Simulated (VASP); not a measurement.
A run of VASP 6.6.1:

Contents of INCAR:

```
SYSTEM = SiC
  PREC = Accurate
  ENCUT = 600
  EDIFF = 1E-8
  ISMEAR = 0
  SIGMA = 0.01
  LREAL = .False.
  LASPH = .True.
  NELM = 100
  ALGO = Normal
  ISIF = 3
  LWAVE = .False.
  LCHARG = .False.
  GGA = PE
  NBANDS = 11
  IBRION = 6
  NFREE = 2
  POTIM = 0.015
  NSW = 1
```

The input KPOINTS:

```
Automatic mesh
0
Gamma
  12 12 12
  0 0 0
```

File POSCAR:

```
SiC
1.0
    0.0000000000      2.1798722208      2.1798722208
    2.1798722208      0.0000000000      2.1798722208
    2.1798722208      2.1798722208      0.0000000000
Si C
1 1
Direct
    0.0000000000      0.0000000000      0.0000000000
    0.7500000000      0.7500000000      0.7500000000
```

Potentials or basis: VASP PAW PBE potentials, release 64 (Si, C).

Launch:

```console
$ cat potpaw_PBE.64/Si/POTCAR potpaw_PBE.64/C/POTCAR > POTCAR
$ mpirun -np 1 vasp_std > vasp.out
```

Hardware: 1 thread of Intel(R) Xeon(R) Platinum 8488C (Sapphire Rapids), with other jobs on the host.

Question: Estimate the wall time of this run.

Answer: Wall time 10 min on 1 thread of Intel(R) Xeon(R) Platinum 8488C (Sapphire Rapids) (shared host), peak memory 0.35 GiB. Counts: scf iterations 163, k points 72.
